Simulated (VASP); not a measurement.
# Fe (P6_3/mmc) in VASP: notebook

Fe is run at these levels: PBEsol; tasks: single point.

All numbers are computed with VASP 6.6.1; they aren't measurements. Logs are shortened: lines on timing, memory, paths and dates and some standing lists are left out, and cuts for length are marked.

### 1 The cell of the first run

Symmetry: P6_3/mmc, No. 194, hexagonal system. The conventional cell has a = 2.434 Å, b = 2.434 Å, c = 3.688 Å, α = 90.00°, β = 90.00°, γ = 120.00°. Within 3.1 Å of Fe (site symmetry -6m2) lie 12 Fe at 2.32 to 2.43 Å.

This isn't the form of Fe at room conditions, which is bcc.

### 2 Single point, PBEsol (strain -0.0400 x Voigt [0, 0, 1, 0, 0, 0])

File INCAR:

```
SYSTEM = Fe
ALGO = Normal ; EDIFF = 1E-6
ENCUT = 520 ; GGA = PS
ISIF = 2 ; ISMEAR = 0
LASPH = .TRUE. ; LCHARG = .FALSE.
LREAL = .FALSE. ; LWAVE = .FALSE.
NBANDS = 15 ; NELM = 80
PREC = Accurate ; SIGMA = 0.15
```

File KPOINTS:

```
k-points
0
G
  24 24 12
  0 0 0
```

File POSCAR:

```
Fe
1.0
    2.4341575853      0.0000000000      0.0000000000
   -1.2170787927      2.1080423057      0.0000000000
    0.0000000000      0.0000000000      3.6882570912
Fe
2
Direct
    0.3333333333      0.6666666667      0.2500000000
    0.6666666667      0.3333333333      0.7500000000
```

Potentials or basis: VASP PAW PBE potentials, release 64 (Fe).

Command:

```console
cat potpaw_PBE.64/Fe/POTCAR > POTCAR
mpirun -np 1 vasp_std > vasp.out
```

OUTCAR:

```text
SYSTEM = Fe
   EDIFF = 1E-6
   ENCUT = 520
   GGA = PS
   ISIF = 2
   ISMEAR = 0
   LASPH = .TRUE.
   LREAL = .FALSE.
   NELM = 80
   PREC = Accurate

 ion  position               nearest neighbor table
   1  0.333  0.667  0.250-   2 2.32   2 2.32   2 2.32   2 2.32   2 2.32   2 2.32
   2  0.667  0.333  0.750-   1 2.32   1 2.32   1 2.32   1 2.32   1 2.32   1 2.32

  LATTYP: Found a hexagonal cell.
 ALAT       =     2.4341575853
 C/A-ratio  =     1.5152088400

  Lattice vectors:

 A1 = (   2.4341575853,   0.0000000000,   0.0000000000)
 A2 = (  -1.2170787927,   2.1080423057,   0.0000000000)
 A3 = (   0.0000000000,   0.0000000000,   3.6882570912)

Analysis of symmetry for initial positions (statically):
=====================================================================
 Subroutine PRICEL returns:
 Original cell was already a primitive cell.

 Routine SETGRP: Setting up the symmetry group for a
 hexagonal supercell.

 Subroutine GETGRP returns: Found 24 space group operations
 (whereof 12 operations were pure point group operations)
 out of a pool of 24 trial point group operations.

The static configuration has the point symmetry D_3d.
 The point group associated with its full space group is D_6h.

Analysis of symmetry for dynamics (positions and initial velocities):
=====================================================================
 Subroutine PRICEL returns:
 Original cell was already a primitive cell.

 Routine SETGRP: Setting up the symmetry group for a
 hexagonal supercell.

 Subroutine GETGRP returns: Found 24 space group operations
 (whereof 12 operations were pure point group operations)
 out of a pool of 24 trial point group operations.

The dynamic configuration has the point symmetry D_3d.
 The point group associated with its full space group is D_6h.

 Subroutine INISYM returns: Found 24 space group operations
 (whereof 12 operations are pure point group operations),
 and found     1 'primitive' translations

----------------------------------------------------------------------------------------

                                     Primitive cell

  volume of cell :      18.9256

  direct lattice vectors                    reciprocal lattice vectors
     2.434157585  0.000000000  0.000000000     0.410819746  0.237186891  0.000000000
    -1.217078793  2.108042306  0.000000000     0.000000000  0.474373781  0.000000000
     0.000000000  0.000000000  3.688257091     0.000000000  0.000000000  0.271130774

  length of vectors
[... 87 lines left out ...]
   NFREE  =      0    steps in history (QN), initial steepest desc. (CG)
   ISIF   =      2    stress and relaxation
   ISYM   =      2    0-nonsym 1-usesym 2-fastsym
   POTIM  = 0.5000    time-step for ionic-motion
   TEBEG  =    0.0;   TEEND  =   0.0 temperature during run
   PSTRESS=    0.0 pullay stress
   NELECT =      16.0000    total number of electrons
   NUPDOWN=      -1.0000    fix difference up-down
   EMIN   =  10.00;   EMAX   =-10.00  energy-range for DOS
   EFERMI =   0.00;   METHOD = LEGACY
   ISMEAR =     0;   SIGMA  =   0.15  broadening in eV -4-tet -1-fermi 0-gaus
   EFERMI_NEDOS =   21; number of points for ismear=-14 and -15
   IALGO  =     38    algorithm
   IMIX   =      4    mixing-type and parameters
     AMIX     =   0.40;   BMIX     =  1.00
     AMIX_MAG =   1.60;   BMIX_MAG =  1.00
  volume/ion in A,a.u.               =       9.46        63.86
  Fermi-wavevector in a.u.,A,eV,Ry     =   1.547979  2.925256 32.602815  2.396239
  Thomas-Fermi vector in A             =   2.652995
   LORBIT       =      0    0 simple, 1 ext, 2 COOP (PROOUT), +10 PAW based schemes
   GGA     = PS    functional components
   LHFCALC =     F    Hartree Fock is set to
   AEXX    =    0.0000 exact exchange contribution
   IVDW    =     0    specifies the selected vdW correction
   LEPSILON=     F    determine dielectric tensor
   LRPA    =     F    only Hartree local field effects (RPA)
 non-spin polarized calculation
 Gauss-broadening in eV      SIGMA  =   0.15
  energy-cutoff  :      520.00
  volume of cell :       18.93
 maximum number of plane-waves:       524
   NGX =  9   NGY =  9   NGZ = 13

 number of electron      16.0000021 magnetization

 Free energy of the ion-electron system (eV)
  ---------------------------------------------------
  ext. energy  EPLUGINS =         0.00000000
  ---------------------------------------------------
  free energy    TOTEN  =       -17.82068899 eV

  energy without entropy =      -17.79573214  energy(sigma->0) =      -17.80821057

 E-fermi :   7.6220     XC(G=0): -14.3879

 val. band max:        7.6149989638   @ k =   0.4167   0.0417   0.3333
 cond. band min:       7.6240725815   @ k =   0.1667   0.1250   0.1667
 fundamental gap:      0.0090736177
 Fermi energy:         7.6220355170

 k-point     1 :       0.0000    0.0000    0.0000
  band No.  band energies     occupation
      1      -1.7709      2.00000
      2       2.1760      2.00000
      3       5.7266      2.00000
      4       5.7266      2.00000
      5       6.2103      2.00000
      6       6.3327      2.00000
      7       6.3327      2.00000
      8       6.4515      2.00000
      9       6.4515      2.00000
     10       8.4267      0.00000
     11       8.4267      0.00000
     12       8.7687      0.00000
     13      17.7947      0.00000
     14      29.5366      0.00000
[... 401 lines left out ...]
      2       2.7783      2.00000
      3       3.0614      2.00000
      4       5.1381      2.00000
      5       5.2029      2.00000
      6       6.1018      2.00000
      7       6.6134      2.00000
      8       8.3903      0.00000
      9       8.6570      0.00000
     10       8.9362      0.00000
     11      10.3966      0.00000
     12      12.9306      0.00000
     13      19.9266      0.00000
     14      20.5919      0.00000
     15      22.9322      0.00000

 [... further k-points ...]
[... 5 lines left out ...]
  --------------------------------------------------------------------------------------
  -------------------------------------------------------------------------------------
  Total        0.6919678      0.6919678      3.3498843     -0.0000000      0.0000000      0.0000000
  in kB       58.5797160     58.5797160    283.5901797     -0.0000000      0.0000000      0.0000000
  external PRESSURE =     133.5832039 kB  Pullay stress =       0.0000000 kB

 VOLUME and BASIS-vectors are now :
 -----------------------------------------------------------------------------
  energy-cutoff  :      520.00
  volume of cell :       18.93
      direct lattice vectors                 reciprocal lattice vectors
     2.434157585  0.000000000  0.000000000     0.410819746  0.237186891  0.000000000
    -1.217078793  2.108042306  0.000000000     0.000000000  0.474373781  0.000000000
     0.000000000  0.000000000  3.688257091     0.000000000  0.000000000  0.271130774

 POSITION                                       TOTAL-FORCE (eV/Angst)
 -----------------------------------------------------------------------------------
     -0.00000      1.40536      0.92206         0.000000     -0.000000      0.000000
      1.21708      0.70268      2.76619        -0.000000      0.000000      0.000000
 -----------------------------------------------------------------------------------
    total drift:                                0.000000     -0.000000     -0.000000

  FREE ENERGIE OF THE ION-ELECTRON SYSTEM (eV)
  ---------------------------------------------------
  free  energy   TOTEN  =       -17.8206889939 eV

  energy  without entropy=      -17.7957321445  energy(sigma->0) =      -17.80821057
```

OSZICAR:

```text
N       E                     dE             d eps       ncg     rms          rms(c)
DAV:   1     0.741716134166E+02    0.74172E+02   -0.72834E+03 13154   0.146E+03
DAV:   2    -0.192084985359E+02   -0.93380E+02   -0.83228E+02 12810   0.245E+02
DAV:   3    -0.211734470496E+02   -0.19649E+01   -0.18939E+01 15708   0.517E+01
DAV:   4    -0.211853201466E+02   -0.11873E-01   -0.11872E-01 15015   0.344E+00
DAV:   5    -0.211854703331E+02   -0.15019E-03   -0.15019E-03 15673   0.382E-01    0.199E+01
DAV:   6    -0.180113425034E+02    0.31741E+01   -0.11868E+01 14231   0.751E+01    0.179E+00
DAV:   7    -0.178652737397E+02    0.14607E+00   -0.67213E-01 15148   0.160E+01    0.112E+00
DAV:   8    -0.178340238514E+02    0.31250E-01   -0.38577E-03 19152   0.948E-01    0.549E-01
DAV:   9    -0.178206670171E+02    0.13357E-01   -0.23591E-03 18777   0.586E-01    0.624E-02
DAV:  10    -0.178206981244E+02   -0.31107E-04   -0.15942E-04 15930   0.214E-01    0.344E-02
DAV:  11    -0.178206890765E+02    0.90480E-05   -0.10446E-05 16526   0.728E-02    0.304E-03
DAV:  12    -0.178206889939E+02    0.82531E-07   -0.47701E-07  8179   0.116E-02
   1 F= -.17820689E+02 E0= -.17808211E+02  d E =-.249568E-01
```

stdout:

```text
POSCAR found type information on POSCAR Fe
 POSCAR found :  1 types and       2 ions
 scaLAPACK will be used
 -----------------------------------------------------------------------------
|                                                                             |
|                                                                             |
|     You enforced a specific xc type in the INCAR file but a different       |
|     I HOPE YOU KNOW WHAT YOU ARE DOING!                                     |
|                                                                             |
 -----------------------------------------------------------------------------

 LDA part: xc-table for (Slater+PW92), standard interpolation
 POSCAR, INCAR and KPOINTS ok, starting setup
 FFT: planning ... GRIDC
 FFT: planning ... GRID_SOFT
 FFT: planning ... GRID
 WAVECAR not read
 entering main loop
```

Wall time 55 s (1 thread of Intel Xeon Platinum 8488C (Sapphire Rapids), shared host); peak memory 0.21 GiB.

Results:

| Item | Value |
| --- | --- |
| Free energy | -17.8207 eV |
| Pressure | 13.4 GPa |
| Band gap on the k mesh | zero (bands 8 and 9 overlap by 2.12 eV) |

Stress tensor (GPa, compression positive):
```
 5.86  0.00  0.00
 0.00  5.86  0.00
 0.00  0.00 28.36
```

Caveat: the cell differs from its parent crystal (strain -0.0400 x Voigt [0, 0, 1, 0, 0, 0]); the cell stands under pressure; the PAW data sets were made with another functional, which shifts forces and pressure a little; the run has no spin polarisation.

### 3 Single point, PBEsol (strain -0.0200 x Voigt [0, 0, 1, 0, 0, 0])

File INCAR:

```
PREC = Accurate ; ENCUT = 520
EDIFF = 1E-7 ; ISMEAR = 0
SIGMA = 0.15 ; LREAL = F
LASPH = T ; NELM = 100
ALGO = Normal ; ISIF = 2
LWAVE = F ; LCHARG = F
GGA = PS ; NBANDS = 15
```

File KPOINTS:

```
Automatic mesh
0
Gamma
  24 24 12
```

POSCAR: that of step 2 with these lines changed.

```diff
@@ -4,3 +4,3 @@
    -1.2170787927      2.1080423057      0.0000000000
-    0.0000000000      0.0000000000      3.6882570912
+    0.0000000000      0.0000000000      3.7650957806
 Fe
```

Potentials or basis: VASP PAW PBE potentials, release 64 (Fe).

Command:

```console
cat potpaw_PBE.64/Fe/POTCAR > POTCAR
mpirun -np 1 vasp_std > vasp.out
```

It took 68 s on 1 thread of Intel Xeon Platinum 8488C (Sapphire Rapids), shared host; peak memory 0.22 GiB.

The run converged. Its results:

```
Free energy            : -17.8706 eV
Pressure               : 5.2 GPa
Band gap on the k mesh : zero (bands 8 and 9 overlap by 2.07 eV)
```

Stress tensor (GPa, compression positive):
```
 1.57  0.00  0.00
 0.00  1.57  0.00
 0.00  0.00 12.53
```

Levels at points of the mesh, in eV from the Fermi level:
| k point | band 5 | band 6 | band 7 | band 8 | band 9 | band 10 | band 11 | band 12 |
| --- | --- | --- | --- | --- | --- | --- | --- | --- |
| (0.00, 0.00, 0.00) | -1.51 | -1.27 | -1.27 | -1.03 | -1.03 | 0.78 | 0.78 | 0.83 |
| (0.50, 0.00, 0.00) | -2.24 | -1.55 | -1.06 | 0.81 | 1.09 | 1.23 | 2.81 | 5.05 |
| (0.00, 0.00, 0.50) | -1.98 | -1.98 | -1.98 | -1.98 | 0.37 | 0.37 | 0.37 | 0.37 |
| (0.50, 0.00, 0.50) | -0.76 | -0.76 | 0.09 | 0.09 | 0.98 | 0.98 | 2.59 | 2.59 |

Caveat: the cell differs from its parent crystal (strain -0.0200 x Voigt [0, 0, 1, 0, 0, 0]); the cell stands under pressure; the PAW data sets were made with another functional, which shifts forces and pressure a little; the run has no spin polarisation.

[end of part 1 of 2]
